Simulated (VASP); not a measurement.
TiSi: single point with PBEsol

TiSi:

```
CELL_PARAMETERS angstrom
1.78894 -2.08586 0.00000
1.78894 2.08586 0.00000
0.00000 0.00000 3.91805
ATOMIC_POSITIONS crystal
Ti 0.50000 0.50000 0.00000
Si 0.00000 0.00000 0.50000
```

This cell differs from its parent crystal: strain -0.015 along x and y, +0.030 along z.

| Property | Result |
| --- | --- |
| Program | VASP 6.6.1 |
| Task | single point |
| Functional | PBEsol |
| Potentials or basis | VASP PAW PBE potentials, release 64 (Ti_sv, Si) |
| Cutoff | 520 eV |
| k mesh | 18 × 18 × 12 |
| Occupations | gaussian, width 0.15 eV |
| Spin | no spin polarisation |
| Dipole correction | no |
| Further INCAR settings | ALGO = Normal; EDIFF = 1e-06; NBANDS = 15 |

* Pressure: -4.9 GPa
* Band gap on the k mesh: zero (bands 8 and 9 overlap by 1.68 eV)

Stress tensor (GPa, compression positive):
```
-2.92  0.00  0.00
 0.00 -3.73  0.00
 0.00  0.00 -8.15
```

Levels at points of the mesh, in eV from the Fermi level:
```csv
k point,band 4,band 5,band 6,band 7,band 8,band 9,band 10,band 11,band 12,band 13
"(0.00, 0.00, 0.00)",-32.40,-11.82,-2.55,-2.13,-1.11,1.77,2.40,3.05,5.59,5.85
"(0.50, 0.00, 0.00)",-32.42,-7.54,-6.36,-3.06,-0.86,1.81,2.42,4.30,4.54,4.79
"(0.50, 0.50, 0.00)",-32.84,-5.56,-3.71,-1.39,-1.24,-1.00,-0.35,2.67,3.04,4.37
"(0.00, 0.00, 0.50)",-32.40,-10.61,-6.55,-0.87,0.22,0.90,1.87,3.12,7.13,8.23
"(0.50, 0.00, 0.50)",-32.41,-7.90,-4.97,-2.52,-1.74,1.14,1.93,2.03,2.99,6.02
"(0.50, 0.50, 0.50)",-32.86,-4.82,-3.75,-3.21,-2.97,2.01,2.60,2.69,3.72,4.38
```

Run time: 87 s on 1 thread of Intel(R) Xeon(R) 6975P-C (Granite Rapids), with other jobs on the host, peak memory 0.37 GiB.

Caveat: the cell differs from its parent crystal (strain -0.015 along x and y, +0.030 along z); the stress differs along the axes, from -8 to -3 GPa; the PAW data sets were made with another functional, which shifts forces and pressure a little.
